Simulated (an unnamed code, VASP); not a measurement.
**One calculation of Mg3ZnTe4, two programs**

Contents of INCAR:

```
ALGO = Normal ; EDIFF = 1E-6
EDIFFG = -0.01 ; ENCUT = 600
GGA = PE ; IBRION = 2
ISIF = 3 ; ISMEAR = 0
LASPH = T ; LCHARG = F
LREAL = F ; LWAVE = F
NELM = 100 ; NSW = 100
PREC = Accurate ; SIGMA = 0.02
```

KPOINTS

```
k-points
0
Gamma
  6 6 2
```

POSCAR

```
Mg3ZnTe4
1.0
    4.5237016585      0.0000000000      0.0000000000
   -2.2618508293      3.9176405554      0.0000000000
    0.0000000000      0.0000000000     14.8769582207
Mg Zn Te
3 1 4
Direct
    0.3333333333      0.6666666667      0.0048255353
    0.3333333333      0.6666666667      0.4958174753
    0.6666666667      0.3333333333      0.7503686152
    0.6666666667      0.3333333333      0.2503074587
    0.3333333333      0.6666666667      0.1944279787
    0.3333333333      0.6666666667      0.6845466824
    0.6666666667      0.3333333333      0.4307251672
    0.6666666667      0.3333333333      0.9389810871
```

Input for the unnamed code:

```yaml
crystal:
  lattice:
    - [4.5237016585, 0.0, 0.0]
    - [-2.2618508293, 3.9176405554, 0.0]
    - [0.0, 0.0, 14.8769582207]
  atoms:
    - { symbol: Mg, position: [0.3333333333, 0.6666666667, 0.0048255353] }
    - { symbol: Mg, position: [0.3333333333, 0.6666666667, 0.4958174753] }
    - { symbol: Mg, position: [0.6666666667, 0.3333333333, 0.7503686152] }
    - { symbol: Zn, position: [0.6666666667, 0.3333333333, 0.2503074587] }
    - { symbol: Te, position: [0.3333333333, 0.6666666667, 0.1944279787] }
    - { symbol: Te, position: [0.3333333333, 0.6666666667, 0.6845466824] }
    - { symbol: Te, position: [0.6666666667, 0.3333333333, 0.4307251672] }
    - { symbol: Te, position: [0.6666666667, 0.3333333333, 0.9389810871] }
basis:
  ecutwfc: 420
kpoints:
  mp_grid: { grid: [6, 6, 2] }
hamiltonian:
  xc: pbe
scf:
  occupations: { method: gaussian, width: 0.02 }
output:
  forces: true
  stress: true
  eigenvalues: true
  write_density: true
  write_potential: true
  elf: true
  volumetric_format: npy
relax:
  adjacent_minimum: "off"
  f_tol: 0.01
  max_steps: 80
  cell: { stress_tol: 0.05 }
```

Alike in both runs: task relaxation of cell and atoms; functional PBE; k mesh 6 × 6 × 2; occupations gaussian, width 0.02 eV; no spin polarisation.

|  | VASP | unnamed code |
| --- | --- | --- |
| version | VASP 6.6.1 | unnamed code |
| potentials or method | VASP PAW PBE potentials, release 64 (Mg, Zn, Te) | scalar-relativistic, plane waves, PAW |
| plane-wave cutoff (eV) | 600 | 420 |
| valence electrons in the cell | 42 | 106 |

The unnamed code gave:

| Item | Value |
| --- | --- |
| gap on the k mesh at the Fermi level, each at its own relaxed structure (eV) | 1.48 |
| relaxed volume (Å³/atom) | 33.23 |
| relaxed length of the cell vector where the two differ most in proportion (Å) | 14.911 |

**Question.** What did VASP give for the same quantities?

**Answer.** gap on the k mesh at the Fermi level, each at its own relaxed structure (eV): 1.47; relaxed volume (Å³/atom): 33.25; relaxed length of the cell vector where the two differ most in proportion (Å): 14.914.

VASP's potentials hold 42 valence electrons a cell and the unnamed code's 106, so a difference there can come from the potentials and not from the codes.

Neither program's run includes spin-orbit coupling.

Time and hardware:

|  | unnamed code | VASP |
| --- | --- | --- |
| wall time | 52 s | not given |
| run on | 1 thread | 1 core |
| processor | Intel Xeon 6975P-C (Granite Rapids) | Intel Xeon Platinum 8488C (Sapphire Rapids) |
| launch command | `dft run input.yaml --threads 1 --pin off --max-ram 2560MiB --backend cpu --events-out ev --progress --plain --runs-dir out` | `mpirun -np 1 vasp_std > vasp.out` |

Each run was timed once on a host shared with other jobs, which can slow it. The unnamed code's time covers its whole relaxation, of 5 steps. The unnamed code was a development build.
